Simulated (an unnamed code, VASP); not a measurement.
## Te3O7: VASP beside the unnamed code

File INCAR:

```
SYSTEM = Te3O7
PREC = Accurate
ENCUT = 520
EDIFF = 1E-6
ISMEAR = 0
SIGMA = 0.1
LREAL = .FALSE.
LASPH = .TRUE.
NELM = 60
ALGO = Normal
ISIF = 2
LWAVE = .FALSE.
LCHARG = .TRUE.
GGA = PE
LELF = .TRUE.
LVHAR = .TRUE.
NBANDS = 41
```

Contents of KPOINTS:

```
regular mesh
0
G
  3 3 3
  0 0 0
```

Contents of POSCAR:

```
Te3O7
1.0
    3.1384103300      1.8119620500      8.0486582700
   -3.1384103300      1.8119620500      8.0486582700
    0.0000000000     -3.6239240900      8.0486582700
Te O
3 7
Direct
    0.4160641100      0.4160641100      0.4160641100
    0.5839358900      0.5839358900      0.5839358900
    0.0000000000      0.0000000000      0.0000000000
    0.5000000000      0.5000000000      0.5000000000
    0.2080320600      0.2080320600      0.7080320600
    0.7080320600      0.2080320600      0.2080320600
    0.2080320600      0.7080320600      0.2080320600
    0.7919679400      0.2919679400      0.7919679400
    0.2919679400      0.7919679400      0.7919679400
    0.7919679400      0.7919679400      0.2919679400
```

Input for the unnamed code:

```yaml
crystal:
  lattice:
    - [3.13841033, 1.81196205, 8.04865827]
    - [-3.13841033, 1.81196205, 8.04865827]
    - [0.0, -3.62392409, 8.04865827]
  atoms:
    - { symbol: Te, position: [0.41606411, 0.41606411, 0.41606411] }
    - { symbol: Te, position: [0.58393589, 0.58393589, 0.58393589] }
    - { symbol: Te, position: [0.0, 0.0, 0.0] }
    - { symbol: O, position: [0.5, 0.5, 0.5] }
    - { symbol: O, position: [0.20803206, 0.20803206, 0.70803206] }
    - { symbol: O, position: [0.70803206, 0.20803206, 0.20803206] }
    - { symbol: O, position: [0.20803206, 0.70803206, 0.20803206] }
    - { symbol: O, position: [0.79196794, 0.29196794, 0.79196794] }
    - { symbol: O, position: [0.29196794, 0.79196794, 0.79196794] }
    - { symbol: O, position: [0.79196794, 0.79196794, 0.29196794] }
basis:
  ecutwfc: 420
kpoints:
  mp_grid: { grid: [3, 3, 3] }
hamiltonian:
  xc: pbe
scf:
  occupations: { method: gaussian, width: 0.1 }
  lower_state_search: "off"
output:
  forces: true
  stress: true
  eigenvalues: true
```

Alike in both runs: task single point; functional PBE; k mesh 3 × 3 × 3; occupations gaussian, width 0.1 eV; no spin polarisation.

|  | VASP | unnamed code |
| --- | --- | --- |
| version | VASP 6.6.1 | unnamed code |
| potentials or method | VASP PAW PBE potentials, release 64 (Te, O) | scalar-relativistic, plane waves, PAW |
| plane-wave cutoff (eV) | 520 | 420 |
| valence electrons in the cell | 60 | 90 |

```csv
,VASP,unnamed code,unnamed code less VASP
gap on the k mesh at the Fermi level (eV),0.09,0.09,+0.001
least direct gap on the mesh (eV),0.09,0.09,+0.001
pressure (GPa),-6.3,-6.0,+0.27
"traceless stress, the component that is largest in VASP (GPa)",3.25,3.25,+0.005
rms of the force components (eV/Å),1.317,1.316,-0.0011
```

Atom by atom the forces differ by 0.005 eV/Å (rms over components). VASP's potentials hold 60 valence electrons a cell and the unnamed code's 90, so a difference there can come from the potentials and not from the codes.

Spin-orbit coupling is off throughout.

Time and hardware:

- unnamed code: 6.9 s of wall time on 1 thread of an Arm Neoverse V1, started by `dft run input.yaml --threads 1 --pin off --max-ram 2560MiB --backend cpu --events-out ev --progress --plain --runs-dir out`.

Each run was timed once on a host shared with other jobs, which can slow it. A run may also have computed things that aren't shown. The unnamed code was a development build. These times show the scale of the cost.
